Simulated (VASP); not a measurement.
# CsI (Fm-3m) in VASP: single point with PBE

Aim: the single point of CsI with PBE.

All numbers are computed with VASP 6.6.1; they aren't measurements. Logs are shortened: lines on timing, memory, paths and dates and some standing lists are left out, and cuts for length are marked.

## 1. The cell of the first run

Symmetry: Fm-3m, No. 225, cubic system. Conventional cell: a = 7.855 Å, b = 7.855 Å, c = 7.855 Å, α = 90.00°, β = 90.00°, γ = 90.00°. Within 5.2 Å of Cs (site symmetry m-3m) lie 6 I at 3.93 Å. Within 5.2 Å of I (site symmetry m-3m) lie 6 Cs at 3.93 Å.

## 2. Single point, PBE

POSCAR

```
CsI
1.0
    0.0000000000      3.9273386023      3.9273386023
    3.9273386023      0.0000000000      3.9273386023
    3.9273386023      3.9273386023      0.0000000000
Cs I
1 1
Direct
    0.0000000000      0.0000000000      0.0000000000
    0.5000000000      0.5000000000      0.5000000000
```

INCAR.step1

```
SYSTEM = CsI
PREC = Accurate ; ENCUT = 400
EDIFF = 1E-6 ; ISMEAR = 0
SIGMA = 0.02 ; LREAL = .False.
LASPH = .True. ; NELM = 120
ALGO = Normal ; ISIF = 2
LWAVE = .False. ; LCHARG = .True.
GGA = PE ; NBANDS = 15
GGA_COMPAT = .False. ; NEDOS = 2001
LORBIT = 11
```

KPOINTS.step1

```
Automatic mesh
0
Gamma
  6 6 6
  0 0 0
```

INCAR.step2

```
SYSTEM = CsI
PREC = Accurate ; ENCUT = 400
EDIFF = 1E-6 ; ISMEAR = -5
SIGMA = 0.02 ; LREAL = .False.
LASPH = .True. ; NELM = 120
ALGO = Normal ; ISIF = 2
LWAVE = .False. ; LCHARG = .False.
GGA = PE ; LORBIT = 10
NBANDS = 15 ; NEDOS = 2001
ICHARG = 11 ; GGA_COMPAT = .False.
```

KPOINTS.step2

```
Automatic mesh
0
Gamma
  9 9 9
  0 0 0
```

Potentials or basis: VASP PAW PBE potentials, release 64 (Cs_sv, I).

On the command line:

```console
$ cat potpaw_PBE.64/Cs_sv/POTCAR potpaw_PBE.64/I/POTCAR > POTCAR
$ cp INCAR.step1 INCAR
$ cp KPOINTS.step1 KPOINTS
$ mpirun -np 1 vasp_std > vasp.out
$ cp INCAR.step2 INCAR
$ cp KPOINTS.step2 KPOINTS
$ mpirun -np 1 vasp_std > vasp.out
```

OUTCAR:

```text
SYSTEM = CsI
   PREC = Accurate
   ENCUT = 400
   EDIFF = 1E-6
   ISMEAR = -5
   LREAL = .False.
   LASPH = .True.
   NELM = 120
   ISIF = 2
   GGA = PE
   LORBIT = 10
   ICHARG = 11

 ion  position               nearest neighbor table
   1  0.000  0.000  0.000-
   2  0.500  0.500  0.500-

  LATTYP: Found a face centered cubic cell.
 ALAT       =     7.8546772046

  Lattice vectors:

 A1 = (   0.0000000000,   3.9273386023,   3.9273386023)
 A2 = (   3.9273386023,   0.0000000000,   3.9273386023)
 A3 = (   3.9273386023,   3.9273386023,   0.0000000000)

Analysis of symmetry for initial positions (statically):
=====================================================================
 Subroutine PRICEL returns:
 Original cell was already a primitive cell.

 Routine SETGRP: Setting up the symmetry group for a
 face centered cubic supercell.

 Subroutine GETGRP returns: Found 48 space group operations
 (whereof 48 operations were pure point group operations)
 out of a pool of 48 trial point group operations.

The static configuration has the point symmetry O_h .

Analysis of symmetry for dynamics (positions and initial velocities):
=====================================================================
 Subroutine PRICEL returns:
 Original cell was already a primitive cell.

 Routine SETGRP: Setting up the symmetry group for a
 face centered cubic supercell.

 Subroutine GETGRP returns: Found 48 space group operations
 (whereof 48 operations were pure point group operations)
 out of a pool of 48 trial point group operations.

The dynamic configuration has the point symmetry O_h .

 Subroutine INISYM returns: Found 48 space group operations
 (whereof 48 operations are pure point group operations),
 and found     1 'primitive' translations

----------------------------------------------------------------------------------------

                                     Primitive cell

  volume of cell :     121.1505

  direct lattice vectors                    reciprocal lattice vectors
     0.000000000  3.927338602  3.927338602    -0.127312679  0.127312679  0.127312679
     3.927338602  0.000000000  3.927338602     0.127312679 -0.127312679  0.127312679
     3.927338602  3.927338602  0.000000000     0.127312679  0.127312679 -0.127312679

  length of vectors
     5.554095515  5.554095515  5.554095515     0.220512029  0.220512029  0.220512029

  position of ions in fractional coordinates (direct lattice)
     0.000000000  0.000000000  0.000000000
     0.500000000  0.500000000  0.500000000

  ion indices of the primitive-cell ions
[... 96 lines left out ...]
     AMIX     =   0.40;   BMIX     =  1.00
     AMIX_MAG =   1.60;   BMIX_MAG =  1.00
  volume/ion in A,a.u.               =      60.58       408.78
  Fermi-wavevector in a.u.,A,eV,Ry     =   0.833694  1.575453  9.456662  0.695045
  Thomas-Fermi vector in A             =   1.946960
   LORBIT       =     10    0 simple, 1 ext, 2 COOP (PROOUT), +10 PAW based schemes
   GGA     = PE    functional components
   LHFCALC =     F    Hartree Fock is set to
   AEXX    =    0.0000 exact exchange contribution
   IVDW    =     0    specifies the selected vdW correction
   LEPSILON=     F    determine dielectric tensor
   LRPA    =     F    only Hartree local field effects (RPA)
 non-spin polarized calculation
 Fermi weights with tetrahedron method with Bloechl corrections
  energy-cutoff  :      400.00
  volume of cell :      121.15
 maximum number of plane-waves:      2229

 number of electron      16.0000004 magnetization

 Free energy of the ion-electron system (eV)
  ---------------------------------------------------
  ext. energy  EPLUGINS =         0.00000000
  ---------------------------------------------------
  free energy    TOTEN  =        -5.50756890 eV

  energy without entropy =       -5.50756890  energy(sigma->0) =       -5.50756890

 E-fermi :  -0.8150     XC(G=0):  -6.6605

 val. band max:       -0.8264248768   @ k =   0.0000   0.0000   0.0000
 cond. band min:       3.0343178871   @ k =   0.0000   0.0000   0.0000
 fundamental gap:      3.8607427639
 Fermi energy:        -0.8150111328

 k-point     1 :       0.0000    0.0000    0.0000
  band No.  band energies     occupation
      1     -20.8204      2.00000
      2     -11.0003      2.00000
      3      -7.6162      2.00000
      4      -7.6162      2.00000
      5      -7.6162      2.00000
      6      -0.8264      2.00000
      7      -0.8264      2.00000
      8      -0.8264      2.00000
      9       3.0343      0.00000
     10       4.8394      0.00000
     11       4.8394      0.00000
     12       4.8394      0.00000
     13       5.3781      0.00000
     14       5.3781      0.00000
[... 401 lines left out ...]
      2     -10.9742      2.00000
      3      -7.7497      2.00000
      4      -7.6734      2.00000
      5      -7.6734      2.00000
      6      -1.1483      2.00000
      7      -0.9235      2.00000
      8      -0.9235      2.00000
      9       3.6989      0.00000
     10       4.9159      0.00000
     11       6.0958      0.00000
     12       6.5676      0.00000
     13       7.0675      0.00000
     14       7.3657      0.00000
     15       7.3657      0.00000

 [... further k-points ...]

------------------------ aborting loop because EDIFF is reached ----------------------------------------

  FORCE on cell =-STRESS in cart. coord.  units (eV):
  Direction    XX          YY          ZZ          XY          YZ          ZX
  --------------------------------------------------------------------------------------
  -------------------------------------------------------------------------------------
  Total        0.0094090      0.0094090      0.0094090      0.0000000      0.0000000      0.0000000
  in kB        0.1244318      0.1244318      0.1244318      0.0000000      0.0000000      0.0000000
  external PRESSURE =       0.1244318 kB  Pullay stress =       0.0000000 kB

 VOLUME and BASIS-vectors are now :
 -----------------------------------------------------------------------------
  energy-cutoff  :      400.00
  volume of cell :      121.15
      direct lattice vectors                 reciprocal lattice vectors
     0.000000000  3.927338602  3.927338602    -0.127312679  0.127312679  0.127312679
     3.927338602  0.000000000  3.927338602     0.127312679 -0.127312679  0.127312679
     3.927338602  3.927338602  0.000000000     0.127312679  0.127312679 -0.127312679

 POSITION                                       TOTAL-FORCE (eV/Angst)
 -----------------------------------------------------------------------------------
      0.00000      0.00000      0.00000         0.000000      0.000000      0.000000
      3.92734      3.92734      3.92734        -0.000000      0.000000     -0.000000
 -----------------------------------------------------------------------------------
    total drift:                                0.000000      0.000000      0.000000

  FREE ENERGIE OF THE ION-ELECTRON SYSTEM (eV)
  ---------------------------------------------------
  free  energy   TOTEN  =        -5.5075688991 eV

  energy  without entropy=       -5.5075688991  energy(sigma->0) =       -5.50756890

 total charge

# of ion       s       p       d       tot
------------------------------------------
    1        1.843   4.708   0.023   6.574
    2        1.493   2.838   0.001   4.332
--------------------------------------------------
tot          3.336   7.546   0.024  10.906
```

OUTCAR.step1:

```text
SYSTEM = CsI
   PREC = Accurate
   ENCUT = 400
   EDIFF = 1E-6
   ISMEAR = 0
   LREAL = .False.
   LASPH = .True.
   NELM = 120
   ISIF = 2
   GGA = PE
   LORBIT = 11
[... 498 lines left out ...]
    total drift:                                0.000000      0.000000      0.000000

  FREE ENERGIE OF THE ION-ELECTRON SYSTEM (eV)
  ---------------------------------------------------
  free  energy   TOTEN  =        -5.5075591160 eV

  energy  without entropy=       -5.5075591160  energy(sigma->0) =       -5.50755912

 total charge

# of ion       s       p       d       tot
------------------------------------------
    1        1.843   4.708   0.023   6.574
    2        1.493   2.838   0.001   4.332
--------------------------------------------------
tot          3.336   7.546   0.024  10.906
```

OSZICAR.step1:

```text
N       E                     dE             d eps       ncg     rms          rms(c)
DAV:   1     0.797303654362E+02    0.79730E+02   -0.50280E+03   480   0.694E+02
DAV:   2     0.163652835393E+01   -0.78094E+02   -0.71966E+02   727   0.129E+02
DAV:   3    -0.554380735921E+01   -0.71803E+01   -0.71590E+01   620   0.434E+01
DAV:   4    -0.565285614908E+01   -0.10905E+00   -0.10904E+00   633   0.664E+00
DAV:   5    -0.565389882948E+01   -0.10427E-02   -0.10427E-02   672   0.606E-01    0.160E+00
DAV:   6    -0.550737109012E+01    0.14653E+00   -0.16000E-01   585   0.159E+00    0.118E+00
DAV:   7    -0.549336616232E+01    0.14005E-01   -0.13572E-01   606   0.146E+00    0.689E-01
DAV:   8    -0.550641722351E+01   -0.13051E-01   -0.14728E-02   501   0.619E-01    0.854E-02
DAV:   9    -0.550727392031E+01   -0.85670E-03   -0.16240E-03   606   0.188E-01    0.720E-02
DAV:  10    -0.550755342367E+01   -0.27950E-03   -0.33539E-04   494   0.970E-02    0.478E-02
DAV:  11    -0.550755052693E+01    0.28967E-05   -0.59800E-05   571   0.338E-02    0.533E-03
DAV:  12    -0.550755899848E+01   -0.84715E-05   -0.12101E-05   508   0.202E-02    0.797E-03
DAV:  13    -0.550755911596E+01   -0.11748E-06   -0.46659E-07   478   0.356E-03
   1 F= -.55075591E+01 E0= -.55075591E+01  d E =-.975604E-13
```

Wall time 34 s (1 thread of Intel Xeon Platinum 8259CL at 2.50GHz (Skylake/Cascade Lake), shared host); peak memory 0.2 GiB.

Results:

```yaml
Valence_electrons_inside_the_program's_atomic_spheres: Cs 6.57; I 4.33
```

Levels at points of the mesh, in eV from the valence-band top:
```tsv
k point	band 6	band 7	band 8	band 9	band 10	band 11
(0.00, 0.00, 0.00)	0.00	0.00	0.00	3.86	5.67	5.67
```

Caveat: spin-orbit coupling is left out, which moves the levels of the heavy elements.
